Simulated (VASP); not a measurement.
A run of VASP 6.6.1 is set up as follows.

The input INCAR:

```
  PREC = Accurate
  ENCUT = 600
  EDIFF = 1E-6
  ISMEAR = 0
  SIGMA = 0.1
  LREAL = False
  LASPH = True
  NELM = 60
  ALGO = Fast
  ISIF = 4
  LWAVE = False
  LCHARG = False
  GGA = PS
  IBRION = 2
  NSW = 50
  EDIFFG = -0.01
```

Contents of KPOINTS:

```
regular mesh
0
Gamma
  18 18 12
```

The input POSCAR:

```
ZrB2
1.0
    3.1861765191      0.0000000000      0.0000000000
   -1.5930882595      2.7593098064      0.0000000000
    0.0000000000      0.0000000000      3.5414913068
Zr B
1 2
Direct
    0.0000000000      0.0000000000      0.0000000000
    0.3333333333      0.6666666667      0.5000000000
    0.6666666667      0.3333333333      0.5000000000
```

Potentials or basis: VASP PAW PBE potentials, release 64 (Zr_sv, B).

The run is started by

```sh
$ cat potpaw_PBE.64/Zr_sv/POTCAR potpaw_PBE.64/B/POTCAR > POTCAR
$ mpirun -np 1 vasp_std > vasp.out
```

Question: Estimate the band gap on the k mesh.

Answer: Zero (bands 9 and 10 overlap by 1.23 eV).

Final structure:
```
CELL_PARAMETERS angstrom
3.18421 0.00000 0.00000
-1.59210 2.75760 0.00000
0.00000 0.00000 3.54587
ATOMIC_POSITIONS crystal
Zr 0.00000 0.00000 0.00000
B 0.33333 0.66667 0.50000
B 0.66667 0.33333 0.50000
```

Time and hardware: the PBEsol cell relaxation behind this (3 atoms in its input) took 2.8 min of wall time on one MPI rank of virtual AMD Turin. The host was shared with other jobs.
